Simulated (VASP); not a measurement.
# Sr4Ti4H3NO12 in VASP: a series of runs

Runs on Sr4Ti4H3NO12. Level: LDA. Tasks: single point.

Program: VASP 6.6.1. These are calculated values, not measurements. Logs are shortened: lines on timing, memory, paths and dates and some standing lists are left out, and cuts for length are marked.

## 1. The cell of the first run

The cell holds a slab with vacuum, 24 atoms: a = 5.514 Å, b = 7.798 Å, c = 17.136 Å, α = 90.00°, β = 90.00°, γ = 90.00°.

## 2. Single point, LDA

Input file INCAR:

```
PREC     = Accurate       # precision mode
ENCUT    = 520            # plane-wave cutoff, eV
EDIFF    = 1E-7           # SCF threshold, eV
ISMEAR   = 0              # smearing method
SIGMA    = 0.05           # smearing width, eV
LREAL    = Auto         
LASPH    = True           # aspherical terms in the spheres
NELM     = 60             # most SCF steps
ALGO     = Normal         # electronic algorithm
ISIF     = 2              # what is computed and relaxed
LWAVE    = False          # write WAVECAR
LCHARG   = False          # write CHGCAR
NBANDS   = 102            # bands
```

Input file KPOINTS:

```
regular mesh
0
Gamma
  2 2 1
```

Input file POSCAR:

```
Sr4Ti4H3NO12
1.0
    5.5140190000      0.0000000000      0.0000000000
    0.0000000000      7.7980000000      0.0000000000
    0.0000000000      0.0000000000     17.1355140000
Sr Ti O N H
4 4 12 1 3
Direct
    0.4999999093      0.2500000000      0.0583583311
   -0.1110815904      0.2450294947      0.2642033965
    0.4999999093      0.7500000000      0.0583583311
   -0.1087972312      0.7500814311      0.2478606711
    0.0000000000      0.0000000000      0.0583583311
    0.4348846096      0.0000288536      0.2144745118
    0.0000000000      0.5000000000      0.0583583311
    0.4348144248      0.4989830726      0.2150167191
    0.3020822017      0.0005366761      0.0896046071
    0.7535592460     -0.0028239292      0.1196510359
    0.0000000000      0.2500000000      0.0583583311
    0.6429908928     -0.0079310080      0.2900563123
    0.1433790852     -0.0002208259      0.2524416250
    0.4807332002      0.2499820467      0.1903415328
    0.3021382407      0.4993712490      0.0895631727
    0.7538254765      0.5027472429      0.1196499270
    0.0000000000      0.7500000000      0.0583583311
    0.6424250624      0.5056542703      0.2914486837
    0.1426391530      0.4978748397      0.2529369706
    0.4669443468      0.7491440113      0.1883605009
   -0.0518416785      0.3278516286      0.4119647651
   -0.2255701331      0.3747782765      0.4046859055
   -0.0276620374      0.2907937933      0.4684790897
    0.0625953592      0.4272799436      0.3994250187
```

Potentials or basis: VASP PAW LDA potentials, release 64 (Sr_sv, Ti_sv, O, N, H).

On the command line:

```
$ cat potpaw_LDA.64/Sr_sv/POTCAR potpaw_LDA.64/Ti_sv/POTCAR potpaw_LDA.64/O/POTCAR potpaw_LDA.64/N/POTCAR potpaw_LDA.64/H/POTCAR > POTCAR
$ mpirun -np 1 vasp_std > vasp.out
```

OUTCAR:

```text
PREC = Accurate
   ENCUT = 520
   EDIFF = 1E-7
   ISMEAR = 0
   LREAL = Auto
   LASPH = True
   NELM = 60
   ISIF = 2

 ion  position               nearest neighbor table
   1  0.500  0.250  0.058-  14 2.26  15 2.29   9 2.29  10 2.64  16 2.64  11 2.76  11 2.76   6 3.33
                             8 3.33   7 3.38   5 3.38   7 3.38   5 3.38   3 3.90   3 3.90   2 4.13
   2  0.889  0.245  0.264-  13 2.38  19 2.43  12 2.43  18 2.49  14 2.58  21 2.63  22 2.69  24 2.88
                            10 3.23   6 3.26  16 3.28   8 3.30  14 3.50   6 3.67   8 3.70   4 3.87
   3  0.500  0.750  0.058-  20 2.24   9 2.30  15 2.30  10 2.60  16 2.60  17 2.76  17 2.76   6 3.33
                             8 3.34   7 3.38   5 3.38   7 3.38   5 3.38   4 3.90   1 3.90   1 3.90
   4  0.891  0.750  0.248-  13 2.39  19 2.41  12 2.44  18 2.46  20 2.55  10 3.02  16 3.02   6 3.23
                             8 3.24  17 3.30  20 3.33   6 3.62   8 3.62   5 3.83   7 3.84   2 3.87
   5  0.000  0.000  0.058-  10 1.72   9 1.75  11 1.95  17 1.95   1 3.38   3 3.38   1 3.38   3 3.38
                             4 3.83
   6  0.435  0.000  0.214-  12 1.73  13 1.73  14 2.01  20 2.01   9 2.26  10 2.39   4 3.23   2 3.26
                             1 3.33   3 3.33   4 3.62   2 3.67
   7  0.000  0.500  0.058-  16 1.72  15 1.75  11 1.95  17 1.95   1 3.38   3 3.38   1 3.38   3 3.38
                             4 3.84
   8  0.435  0.499  0.215-  19 1.74  18 1.74  14 2.00  20 2.01  15 2.27  16 2.40   4 3.24   2 3.30
                             1 3.33   3 3.34   4 3.62   2 3.70
   9  0.302  0.001  0.090-   5 1.75   6 2.26   1 2.29   3 2.30
  10  0.754  0.997  0.120-   5 1.72   6 2.39   3 2.60   1 2.64   4 3.02   2 3.23
  11  0.000  0.250  0.058-   5 1.95   7 1.95   1 2.76   1 2.76
  12  0.643  0.992  0.290-   6 1.73   2 2.43   4 2.44
  13  0.143  1.000  0.252-   6 1.73   2 2.38   4 2.39
  14  0.481  0.250  0.190-   8 2.00   6 2.01   1 2.26   2 2.58   2 3.50
  15  0.302  0.499  0.090-   7 1.75   8 2.27   1 2.29   3 2.30
  16  0.754  0.503  0.120-   7 1.72   8 2.40   3 2.60   1 2.64   4 3.02   2 3.28
  17  0.000  0.750  0.058-   5 1.95   7 1.95   3 2.76   3 2.76   4 3.30
  18  0.642  0.506  0.291-   8 1.74   4 2.46   2 2.49
  19  0.143  0.498  0.253-   8 1.74   4 2.41   2 2.43
  20  0.467  0.749  0.188-   8 2.01   6 2.01   3 2.24   4 2.55   4 3.33
  21  0.948  0.328  0.412-  23 1.02  24 1.02  22 1.03   2 2.63
  22  0.774  0.375  0.405-  21 1.03   2 2.69
  23  0.972  0.291  0.468-  21 1.02
  24  0.063  0.427  0.399-  21 1.02   2 2.88

  LATTYP: Found a simple orthorhombic cell.
 ALAT       =     5.5140190000
 B/A-ratio  =     1.4142134802
 C/A-ratio  =     3.1076269414

  Lattice vectors:

 A1 = (   5.5140190000,   0.0000000000,   0.0000000000)
 A2 = (   0.0000000000,   7.7980000000,   0.0000000000)
 A3 = (   0.0000000000,   0.0000000000,  17.1355140000)

Analysis of symmetry for initial positions (statically):
=====================================================================
 Subroutine PRICEL returns:
 Original cell was already a primitive cell.

 Routine SETGRP: Setting up the symmetry group for a
 simple orthorhombic supercell.

 Subroutine GETGRP returns: Found  1 space group operations
 (whereof  1 operations were pure point group operations)
 out of a pool of  8 trial point group operations.

The static configuration has the point symmetry C_1 .

Analysis of symmetry for dynamics (positions and initial velocities):
=====================================================================
 Subroutine PRICEL returns:
 Original cell was already a primitive cell.

 Routine SETGRP: Setting up the symmetry group for a
 simple orthorhombic supercell.

 Subroutine GETGRP returns: Found  1 space group operations
 (whereof  1 operations were pure point group operations)
 out of a pool of  8 trial point group operations.

The dynamic configuration has the point symmetry C_1 .

 Subroutine INISYM returns: Found  1 space group operations
 (whereof  1 operations are pure point group operations),
 and found     1 'primitive' translations

----------------------------------------------------------------------------------------

                                     Primitive cell

  volume of cell :     736.7983

  direct lattice vectors                    reciprocal lattice vectors
     5.514019000  0.000000000  0.000000000     0.181355922  0.000000000  0.000000000
     0.000000000  7.798000000  0.000000000     0.000000000  0.128238010  0.000000000
     0.000000000  0.000000000 17.135514000     0.000000000  0.000000000  0.058358331

  length of vectors
     5.514019000  7.798000000 17.135514000     0.181355922  0.128238010  0.058358331

  position of ions in fractional coordinates (direct lattice)
     0.499999909  0.250000000  0.058358331
     0.888918410  0.245029495  0.264203397
     0.499999909  0.750000000  0.058358331
     0.891202769  0.750081431  0.247860671
     0.000000000  0.000000000  0.058358331
     0.434884610  0.000028854  0.214474512
[... 16 lines left out ...]
     0.972337963  0.290793793  0.468479090
     0.062595359  0.427279944  0.399425019

  ion indices of the primitive-cell ions
   primitive index   ion index
                 1           1
                 2           2
                 3           3
                 4           4
                 5           5
                 6           6
[... 16 lines left out ...]
                23          23
                24          24

----------------------------------------------------------------------------------------

 KPOINTS: regular mesh

Automatic generation of k-mesh.
 Grid dimensions read from file:
 generate k-points for:    2    2    1

 Generating k-lattice:

  Cartesian coordinates                     Fractional coordinates (reciprocal lattice)
     0.090677961  0.000000000  0.000000000     0.500000000  0.000000000  0.000000000
     0.000000000  0.064119005  0.000000000     0.000000000  0.500000000  0.000000000
     0.000000000  0.000000000  0.058358331     0.000000000  0.000000000  1.000000000

  Length of vectors
     0.090677961  0.064119005  0.058358331

  Shift w.r.t. Gamma in fractional coordinates (k-lattice)
     0.000000000  0.000000000  0.000000000

 Subroutine IBZKPT returns following result:
 ===========================================

 Found      4 irreducible k-points:

 Following reciprocal coordinates:
            Coordinates               Weight
  0.000000  0.000000  0.000000      1.000000
  0.500000  0.000000  0.000000      1.000000
  0.000000  0.500000  0.000000      1.000000
  0.500000  0.500000  0.000000      1.000000
   k-points           NKPTS =      4   k-points in BZ     NKDIM =      4   number of bands    NBANDS=    102
   number of dos      NEDOS =    301   number of ions     NIONS =     24
   total plane-waves  NPLWV = 322560
   dimension x,y,z NGX =    42 NGY =   60 NGZ =  128
   dimension x,y,z NGXF=    84 NGYF=  120 NGZF=  256
   ions per type =               4   4  12   1   3
   NGX,Y,Z   is equivalent  to a cutoff of  12.66, 12.79, 12.42 a.u.
   NGXF,Y,Z  is equivalent  to a cutoff of  25.33, 25.58, 24.84 a.u.
 SYSTEM =  unknown system
   PREC   = accura    normal or accurate (medium, high low for compatibility)
   ISTART =      0    job   : 0-new  1-cont  2-samecut
   ICHARG =      2    charge: 1-file 2-atom 10-const
   ISPIN  =      1    spin polarized calculation?
   LNONCOLLINEAR =      F non collinear calculations
   LSORBIT =      F    spin-orbit coupling
   LASPH  =      T    aspherical Exc in radial PAW
   ENCUT  =  520.0 eV  38.22 Ry    6.18 a.u.  10.25 14.50 31.86*2*pi/ulx,y,z
   NELM   =     60;   NELMIN=  2; NELMDL= -5     # of ELM steps
   EDIFF  = 0.1E-06   stopping-criterion for ELM
   LREAL  =      T    real-space projection
   EDIFFG = 0.1E-05   stopping-criterion for IOM
   NSW    =      0    number of steps for IOM
   IBRION =     -1    ionic relax: 0-MD 1-quasi-New 2-CG
   NFREE  =      0    steps in history (QN), initial steepest desc. (CG)
   ISIF   =      2    stress and relaxation
   ISYM   =      2    0-nonsym 1-usesym 2-fastsym
   POTIM  = 0.5000    time-step for ionic-motion
   TEBEG  =    0.0;   TEEND  =   0.0 temperature during run
   PSTRESS=    0.0 pullay stress
   NELECT =     168.0000    total number of electrons
   NUPDOWN=      -1.0000    fix difference up-down
   EMIN   =  10.00;   EMAX   =-10.00  energy-range for DOS
   EFERMI =   0.00;   METHOD = LEGACY
   ISMEAR =     0;   SIGMA  =   0.05  broadening in eV -4-tet -1-fermi 0-gaus
   EFERMI_NEDOS =   21; number of points for ismear=-14 and -15
   IALGO  =     38    algorithm
   IMIX   =      4    mixing-type and parameters
     AMIX     =   0.40;   BMIX     =  1.00
     AMIX_MAG =   1.60;   BMIX_MAG =  1.00
  volume/ion in A,a.u.               =      30.70       207.17
  Fermi-wavevector in a.u.,A,eV,Ry     =   1.000142  1.889995 13.609694  1.000284
  Thomas-Fermi vector in A             =   2.132479
   LORBIT       =      0    0 simple, 1 ext, 2 COOP (PROOUT), +10 PAW based schemes
   GGA     = CA    functional components
   LHFCALC =     F    Hartree Fock is set to
   AEXX    =    0.0000 exact exchange contribution
   IVDW    =     0    specifies the selected vdW correction
   LEPSILON=     F    determine dielectric tensor
   LRPA    =     F    only Hartree local field effects (RPA)
 non-spin polarized calculation
 Gauss-broadening in eV      SIGMA  =   0.05
  energy-cutoff  :      520.00
  volume of cell :      736.80
 maximum number of plane-waves:     19844
 NGX is ok and might be reduce to    42

 number of electron     168.0000009 magnetization

 Free energy of the ion-electron system (eV)
  ---------------------------------------------------
  ext. energy  EPLUGINS =         0.00000000
  ---------------------------------------------------
  free energy    TOTEN  =      -186.07542868 eV

  energy without entropy =     -186.07465027  energy(sigma->0) =     -186.07503947

 E-fermi :  -1.1515     XC(G=0):  -5.1381

 val. band max:       -1.2368088100   @ k =   0.0000   0.5000   0.0000
 cond. band min:      -1.0663411177   @ k =   0.0000   0.0000   0.0000
 fundamental gap:      0.1704676923
 Fermi energy:        -1.1514982156

 k-point     1 :       0.0000    0.0000    0.0000
  band No.  band energies     occupation
      1     -57.7303      2.00000
      2     -57.7274      2.00000
      3     -55.6669      2.00000
      4     -55.5975      2.00000
      5     -34.6595      2.00000
      6     -34.6517      2.00000
[... 88 lines left out ...]
     95       2.2331      0.00000
     96       2.3697      0.00000

 k-point     2 :       0.5000    0.0000    0.0000
  band No.  band energies     occupation
      1     -57.7302      2.00000
      2     -57.7274      2.00000
      3     -55.6669      2.00000
      4     -55.5975      2.00000
      5     -34.7221      2.00000
      6     -34.6535      2.00000
[... 88 lines left out ...]
     95       2.7531      0.00000
     96       2.8846      0.00000

 k-point     3 :       0.0000    0.5000    0.0000
  band No.  band energies     occupation
      1     -57.7300      2.00000
      2     -57.7277      2.00000
      3     -55.6669      2.00000
      4     -55.5975      2.00000
      5     -34.6565      2.00000
      6     -34.6546      2.00000
[... 88 lines left out ...]
     95       2.7518      0.00000
     96       2.9694      0.00000

 k-point     4 :       0.5000    0.5000    0.0000
  band No.  band energies     occupation
      1     -57.7300      2.00000
      2     -57.7277      2.00000
      3     -55.6669      2.00000
      4     -55.5975      2.00000
      5     -34.6948      2.00000
      6     -34.6860      2.00000
[... 88 lines left out ...]
     95       2.3344      0.00000
     96       2.3389      0.00000
 [bands above 96 left out]

------------------------ aborting loop because EDIFF is reached ----------------------------------------

  FORCE on cell =-STRESS in cart. coord.  units (eV):
  Direction    XX          YY          ZZ          XY          YZ          ZX
  --------------------------------------------------------------------------------------
  -------------------------------------------------------------------------------------
  Total       12.5234084      1.5989477      1.3510400      0.0448911      0.6810567     -0.3292021
  in kB       27.2323111      3.4769320      2.9378537      0.0976164      1.4809665     -0.7158542
  external PRESSURE =      11.2156990 kB  Pullay stress =       0.0000000 kB

 VOLUME and BASIS-vectors are now :
 -----------------------------------------------------------------------------
  energy-cutoff  :      520.00
  volume of cell :      736.80
      direct lattice vectors                 reciprocal lattice vectors
     5.514019000  0.000000000  0.000000000     0.181355922  0.000000000  0.000000000
     0.000000000  7.798000000  0.000000000     0.000000000  0.128238010  0.000000000
     0.000000000  0.000000000 17.135514000     0.000000000  0.000000000  0.058358331

 POSITION                                       TOTAL-FORCE (eV/Angst)
 -----------------------------------------------------------------------------------
      2.75701      1.94950      1.00000         0.618729      0.002525      1.225420
      4.90151      1.91074      4.52726         0.044315     -0.008069     -0.011882
      2.75701      5.84850      1.00000         0.491821     -0.016513      0.954929
      4.91411      5.84913      4.24722         0.009675     -0.036985      0.049741
      0.00000      0.00000      1.00000        -0.233582      0.059119      1.417176
      2.39796      0.00023      3.67513         0.047781     -0.001830     -0.232001
[... 16 lines left out ...]
      5.36149      2.26761      8.02763         0.026101     -0.113879     -0.015271
      0.34515      3.33193      6.84435         0.185697      0.142215     -0.081688
 -----------------------------------------------------------------------------------
    total drift:                               -0.012675     -0.007305     -0.009910

  FREE ENERGIE OF THE ION-ELECTRON SYSTEM (eV)
  ---------------------------------------------------
  free  energy   TOTEN  =      -186.0754286777 eV

  energy  without entropy=     -186.0746502677  energy(sigma->0) =     -186.07503947
```

It took 10 min on 1 thread of Intel Xeon Platinum 8488C (Sapphire Rapids), shared host; peak memory 0.66 GiB.

Results:

| Item | Value |
| --- | --- |
| Free energy | -186.0754 eV |
| Largest force | 3.068 eV/Å |
| Band gap on the k mesh | 0.17 eV (least direct gap 0.28 eV) |

Forces on the atoms (eV/Å):
```
Sr   0.619  0.003  1.225
Sr   0.044 -0.008 -0.012
Sr   0.492 -0.017  0.955
Sr   0.010 -0.037  0.050
Ti  -0.234  0.059  1.417
Ti   0.048 -0.002 -0.232
Ti  -0.225 -0.065  1.397
Ti   0.060 -0.033 -0.144
O    0.093 -0.005  0.087
O   -0.155  0.007  0.198
O   -0.354 -0.011 -3.048
O    0.101  0.002  0.187
O   -0.122 -0.050  0.072
O   -0.046 -0.001  0.068
O    0.076  0.000  0.120
O   -0.153 -0.008  0.217
O   -0.176  0.006 -3.016
O    0.096 -0.079  0.281
O   -0.102  0.000  0.200
O    0.008 -0.034  0.125
N   -0.360  0.067 -0.111
H    0.070  0.177  0.060
H    0.026 -0.114 -0.015
H    0.186  0.142 -0.082
```

Levels at points of the mesh, in eV from the valence-band top:
```
           k point  band 80  band 81  band 82  band 83  band 84  band 85  band 86  band 87  band 88  band 89
(0.00, 0.00, 0.00)    -0.68    -0.41    -0.19    -0.15    -0.11     0.17     0.76     1.54     2.23     2.65
(0.50, 0.00, 0.00)    -0.68    -0.31    -0.16    -0.12    -0.09     0.91     1.10     1.33     1.63     2.03
(0.00, 0.50, 0.00)    -0.76    -0.50    -0.43    -0.05     0.00     0.47     0.47     2.10     2.10     2.55
(0.50, 0.50, 0.00)    -0.54    -0.40    -0.33    -0.13    -0.06     0.87     0.87     1.77     1.77     2.21
```

Caveat: the k points lie up to 0.57 Å⁻¹ apart; there is no dipole correction, which matters where the two faces differ.

(Part 1 of 2 ends here.)
